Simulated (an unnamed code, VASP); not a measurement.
## Two plane-wave programs on NiGe3O4

Contents of INCAR:

```
SYSTEM = NiGe3O4
  ALGO = Normal
  EDIFF = 1E-7
  EDIFFG = -0.001
  ENCUT = 600
  GGA = PE
  IBRION = 2
  ISIF = 3
  ISMEAR = 0
  LASPH = .True.
  LCHARG = .False.
  LREAL = .False.
  LWAVE = .False.
  NELM = 100
  NSW = 80
  PREC = Accurate
  SIGMA = 0.1
```

File KPOINTS:

```
k-points
0
Gamma
  6 6 8
  0 0 0
```

POSCAR

```
NiGe3O4
1.0
    5.1424887629      0.0000000000      0.0000000000
    0.0000000000      5.1424887629      0.0000000000
    0.0000000000      0.0000000000      4.6879419875
Ni Ge O
1 3 4
Direct
    0.0000000000      0.0000000000      0.0729192817
    0.5000000000      0.0000000000      0.7883607373
    0.5000000000      0.5000000000      0.2509527957
    0.0000000000      0.5000000000      0.7883607373
    0.2524784116      0.7475215884      0.0148516120
    0.7475215884      0.2524784116      0.0148516120
    0.7475215884      0.7475215884      0.0148516120
    0.2524784116      0.2524784116      0.0148516120
```

Input for the unnamed code:

```yaml
crystal:
  lattice:
    - [5.1424887629, 0.0, 0.0]
    - [0.0, 5.1424887629, 0.0]
    - [0.0, 0.0, 4.6879419875]
  atoms:
    - { symbol: Ni, position: [0.0, 0.0, 0.0729192817] }
    - { symbol: Ge, position: [0.5, 0.0, 0.7883607373] }
    - { symbol: Ge, position: [0.5, 0.5, 0.2509527957] }
    - { symbol: Ge, position: [0.0, 0.5, 0.7883607373] }
    - { symbol: O, position: [0.2524784116, 0.7475215884, 0.014851612] }
    - { symbol: O, position: [0.7475215884, 0.2524784116, 0.014851612] }
    - { symbol: O, position: [0.7475215884, 0.7475215884, 0.014851612] }
    - { symbol: O, position: [0.2524784116, 0.2524784116, 0.014851612] }
basis:
  ecutwfc: 420
kpoints:
  mp_grid: { grid: [6, 6, 8] }
hamiltonian:
  xc: pbe
scf:
  occupations: { method: gaussian, width: 0.1 }
output:
  forces: true
  stress: true
  eigenvalues: true
  write_density: true
  write_potential: true
  elf: true
  volumetric_format: npy
relax:
  adjacent_minimum: "off"
  f_tol: 0.001
  max_steps: 60
  cell: { stress_tol: 0.01 }
```

Alike in both runs: task relaxation of cell and atoms; functional PBE; k mesh 6 × 6 × 8; occupations gaussian, width 0.1 eV; no spin polarisation.

|  | VASP | unnamed code |
| --- | --- | --- |
| version | VASP 6.6.1 | unnamed code |
| potentials or method | VASP PAW PBE potentials, release 64 (Ni, Ge_d, O) | scalar-relativistic, plane waves, PAW |
| plane-wave cutoff (eV) | 600 | 420 |
| valence electrons in the cell | 76 | 84 |

The unnamed code gave:

- gap on the k mesh at the Fermi level, each at its own relaxed structure (eV): none
- relaxed volume (Å³/atom): 15.51
- relaxed length of the cell vector where the two differ most in proportion (Å): 4.692

Question: What did VASP give for the same quantities?

Answer: gap on the k mesh at the Fermi level, each at its own relaxed structure (eV): none; relaxed volume (Å³/atom): 15.28; relaxed length of the cell vector where the two differ most in proportion (Å): 4.618.

A gap of «none» marks a metal or a gap that the smearing closes. VASP's potentials hold 76 valence electrons a cell and the unnamed code's 84, so a difference there can come from the potentials and not from the codes.

Cost of the runs:

- unnamed code: 29 s of wall time on 3 threads of an Intel Xeon 6975P-C (Granite Rapids), started by `dft run input.yaml --threads 3 --pin off --max-ram 7680MiB --backend cpu --events-out ev --progress --plain --runs-dir out`.

Each time is that of a single run on a shared host, so it is rough. The unnamed code's time covers its whole relaxation, of 4 steps. The unnamed code was a development build.
